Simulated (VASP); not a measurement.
## H9O4F: single point with PBEsol

H9O4F:

```
O H F
1.0
     4.64791    0.00000    0.00000
     0.00000    4.64791    0.00000
     0.00000    0.00000    4.64791
O H F
4 9 1
Direct
  0.85643 0.73833 0.93915
  0.26418 0.26313 0.40782
  0.09269 0.13391 0.85694
  0.56458 0.70793 0.43209
  0.71527 0.76933 0.78065
  0.79793 0.63542 0.10058
  0.10463 0.15263 0.43809
  0.38477 0.23768 0.57761
  0.14183 0.99939 0.00471
  0.13985 0.37025 0.90486
  0.37617 0.60315 0.36427
  0.56899 0.89262 0.30648
  0.75285 0.11371 0.98582
  0.59181 0.17225 0.04208
```

| Property | Result |
| --- | --- |
| Program | VASP 6.6.1 |
| Task | single point |
| Functional | PBEsol |
| Potentials or basis | VASP PAW PBE potentials, release 64 (O, H, F) |
| Cutoff | 520 eV |
| k mesh | 1 × 1 × 1 |
| Occupations | fermi-dirac, width 0.02 eV |
| Spin | no spin polarisation |
| Dipole correction | no |
| Further INCAR settings | ALGO = Normal; EDIFF = 1e-06; NBANDS = 33 |

| Item | Value |
| --- | --- |
| Pressure | 13.5 GPa |
| Largest force | 10.260 eV/Å |

Forces on the atoms (eV/Å):
```
O    1.378 -0.410 -1.842
O    3.351  3.177 -1.589
O   -0.194  5.086 -0.438
O   -1.434  1.552 -1.896
H    0.083 -1.066  0.194
H   -1.672 -1.510  1.714
H   -2.920 -1.856  1.214
H   -0.418 -0.110 -0.024
H    0.366 -0.006  0.520
H   -0.746 -4.140 -0.461
H    1.807  0.283  1.046
H   -0.287 -1.495  1.287
H    9.175 -3.021 -3.458
F   -8.489  3.517  3.731
```

Stress tensor (GPa, compression positive):
```
 27.24   0.85 -13.09
  0.85   1.99  -2.04
-13.09  -2.04  11.41
```

Levels at points of the mesh, in eV from the Fermi level:
```csv
k point,band 17,band 18,band 19,band 20,band 21,band 22,band 23,band 24
"(0.00, 0.00, 0.00)",-1.84,-1.51,-1.13,-0.54,3.30,6.92,7.88,9.13
```

Wall time 13 s on 1 thread of Intel(R) Xeon(R) Processor (Emerald Rapids) (shared host), peak memory 0.19 GiB.

Caveat: the k points lie up to 1.35 Å⁻¹ apart, too coarse for converged energies, forces and pressures; the atoms stand as in a frame of molecular dynamics; the PAW data sets were made with another functional, which shifts forces and pressure a little.
